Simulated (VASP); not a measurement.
Input of a VASP 6.6.1 run:

INCAR

```
SYSTEM = CsH
  PREC = Accurate
  ENCUT = 520
  EDIFF = 1E-7
  ISMEAR = -1
  SIGMA = 0.02
  LREAL = .FALSE.
  LASPH = .TRUE.
  NELM = 100
  ALGO = Normal
  ISIF = 2
  LWAVE = .FALSE.
  LCHARG = .FALSE.
  LDIPOL = .TRUE.
  IDIPOL = 3
  DIPOL = 0.5 0.5 0.500
  GGA = PS
  NBANDS = 18
```

KPOINTS

```
Automatic mesh
0
G
  7 5 1
  0 0 0
```

The input POSCAR:

```
CsH
1.0
    4.4196356466      0.0000000000      0.0000000000
    0.0000000000      6.2503086722      0.0000000000
    0.0000000000      0.0000000000     18.2098000000
Cs H
2 2
Direct
    0.2500000000      0.0000000000      0.4393233912
    0.7500000000      0.5000000000      0.5606766088
    0.2500000000      0.5000000000      0.4393233912
    0.7500000000      0.0000000000      0.5606766088
```

Potentials or basis: VASP PAW PBE potentials, release 64 (Cs_sv, H).

Launch:

```bash
$ cat potpaw_PBE.64/Cs_sv/POTCAR potpaw_PBE.64/H/POTCAR > POTCAR
$ mpirun -np 1 vasp_std > vasp.out
```

Question: Estimate the largest force.

Answer: 0.303 eV/Å.

Question: Estimate the band gap on the k mesh.

Answer: 2.34 eV (least direct gap 2.62 eV).

Forces on the atoms (eV/Å):
```
Cs   0.000  0.000  0.173
Cs   0.000  0.000 -0.173
H    0.000  0.000  0.303
H    0.000  0.000 -0.303
```

Caveat: the PAW data sets were made with another functional, which shifts forces and pressure a little; spin-orbit coupling is left out, which moves the levels of the heavy elements.

The PBEsol single point behind this (4 atoms in its input) needed 3.4 min of wall time on one MPI rank of Intel Xeon Platinum 8275CL (Skylake/Cascade Lake). The host was shared with other jobs.
